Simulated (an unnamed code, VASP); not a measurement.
MnO2: VASP beside the unnamed code

File INCAR:

```
SYSTEM = MnO2
  PREC = Accurate
  ENCUT = 520
  EDIFF = 1E-7
  ISMEAR = 0
  SIGMA = 0.02
  LREAL = .FALSE.
  LASPH = .TRUE.
  NELM = 150
  ALGO = Normal
  ISIF = 2
  LWAVE = .FALSE.
  LCHARG = .TRUE.
  LMAXMIX = 4
  LDAU = .TRUE.
  LDAUTYPE = 2
  LDAUL = 2 -1
  LDAUU = 3.9 0
  LDAUJ = 0 0
  LDAUPRINT = 1
  GGA = PE
  LELF = .TRUE.
  LVHAR = .TRUE.
  NBANDS = 20
```

Contents of KPOINTS:

```
regular mesh
0
G
  12 12 12
  0 0 0
```

File POSCAR:

```
MnO2
1.0
    1.3892797638      0.8021010456      4.4582805831
   -1.3892797638      0.8021010456      4.4582805831
    0.0000000000     -1.6042020912      4.4582805831
Mn O
1 2
Direct
    0.0000000000      0.0000000000      0.0000000000
    0.2643644900      0.2643644900      0.2643644900
    0.7356355100      0.7356355100      0.7356355100
```

Input for the unnamed code:

```yaml
crystal:
  lattice:
    - [1.3892797638, 0.8021010456, 4.4582805831]
    - [-1.3892797638, 0.8021010456, 4.4582805831]
    - [0.0, -1.6042020912, 4.4582805831]
  atoms:
    - { symbol: Mn, position: [0.0, 0.0, 0.0] }
    - { symbol: O, position: [0.26436449, 0.26436449, 0.26436449] }
    - { symbol: O, position: [0.73563551, 0.73563551, 0.73563551] }
basis:
  ecutwfc: 420
kpoints:
  mp_grid: { grid: [12, 12, 12] }
hamiltonian:
  xc: pbe
  hubbard: { sites: [{ species: Mn, l: d, u_eff: 3.9 }] }
scf:
  occupations: { method: gaussian, width: 0.02 }
output:
  forces: true
  stress: true
  eigenvalues: true
```

Alike in both runs: task single point; functional PBE; k mesh 12 × 12 × 12; occupations gaussian, width 0.02 eV; no spin polarisation; Hubbard terms Mn d U = 3.9 eV.

|  | VASP | unnamed code |
| --- | --- | --- |
| version | VASP 6.6.1 | unnamed code |
| potentials or method | VASP PAW PBE potentials, release 64 (Mn_pv, O) | scalar-relativistic, plane waves, PAW |
| plane-wave cutoff (eV) | 520 | 420 |
| valence electrons in the cell | 25 | 27 |

|  | VASP | unnamed code | unnamed code less VASP |
| --- | --- | --- | --- |
| gap on the k mesh at the Fermi level (eV) | none | none | - |
| pressure (GPa) | 22.3 | 20.7 | -1.54 |
| traceless stress, the component that is largest in VASP (GPa) | -3.09 | -3.62 | -0.532 |
| rms of the force components (eV/Å) | 0.759 | 0.653 | -0.1064 |

The programs project onto different local orbitals, so the same U acts differently, and such runs can settle in different states. Atom by atom the forces differ by 0.106 eV/Å (rms over components). A gap of «none» marks a metal or a gap that the smearing closes. VASP's potentials hold 25 valence electrons a cell and the unnamed code's 27, so a difference there can come from the potentials and not from the codes. The unnamed code's warnings: filled band counts differ across k points.

Cost of the runs:

- unnamed code: 76 s of wall time on 1 thread of an Arm Neoverse V1, started by `dft run input.yaml --threads 1 --pin off --max-ram 2560MiB --backend cpu --events-out ev --progress --plain --runs-dir out`.

Each time is that of a single run on a host shared with other jobs, which can slow it. A run may also have computed things that aren't shown. The unnamed code was a development build. These times show the scale of the cost.
